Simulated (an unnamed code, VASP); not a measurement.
**Two plane-wave programs on CsH2**

```
Cs H
1.0
     5.75006    0.00000    0.00000
     0.00000    5.75006    0.00000
     0.00000    0.00000    3.70362
Cs H
2 4
Direct
  0.00000 0.00000 0.00000
  0.50000 0.50000 0.50000
  0.30600 0.30600 0.00000
  0.19400 0.80600 0.50000
  0.69400 0.69400 0.00000
  0.80600 0.19400 0.50000
```

Alike in both runs: task relaxation of cell and atoms; functional PBE; k mesh 4 × 4 × 6; occupations gaussian, width 0.1 eV; no spin polarisation.

|  | VASP | unnamed code |
| --- | --- | --- |
| version | VASP 6.6.1 | unnamed code |
| potentials or method | VASP PAW PBE potentials, release 64 (Cs_sv, H), cutoff 600 eV | scalar-relativistic, plane waves, PAW |
| valence electrons in the cell | 22 | 22 |

VASP gave:

```
gap on the k mesh at the Fermi level, each at its own relaxed structure (eV) : none
relaxed volume (Å³/atom)                                                     : 31.06
relaxed cell length with the largest relative difference (Å)                 : 4.531
```

Which values does the unnamed code return?

gap on the k mesh at the Fermi level, each at its own relaxed structure (eV): none; relaxed volume (Å³/atom): 31.17; relaxed cell length with the largest relative difference (Å): 4.651.

A gap of «none» marks a metal or a gap that the smearing closes.

Spin-orbit coupling is off throughout. Noted on VASP's run: the volume moved by over 15 %.

Cost of the runs:

- unnamed code: 44 s of wall time on 1 thread of an Arm Neoverse V1, started by `dft run input.yaml --threads 1 --pin off --max-ram 2560MiB --backend cpu --events-out ev --progress --plain --runs-dir out`.

Each time is that of a single run on a shared host, so it is rough. The unnamed code's time covers its whole relaxation, of 10 steps. The unnamed code was a development build. These times show the scale of the cost.
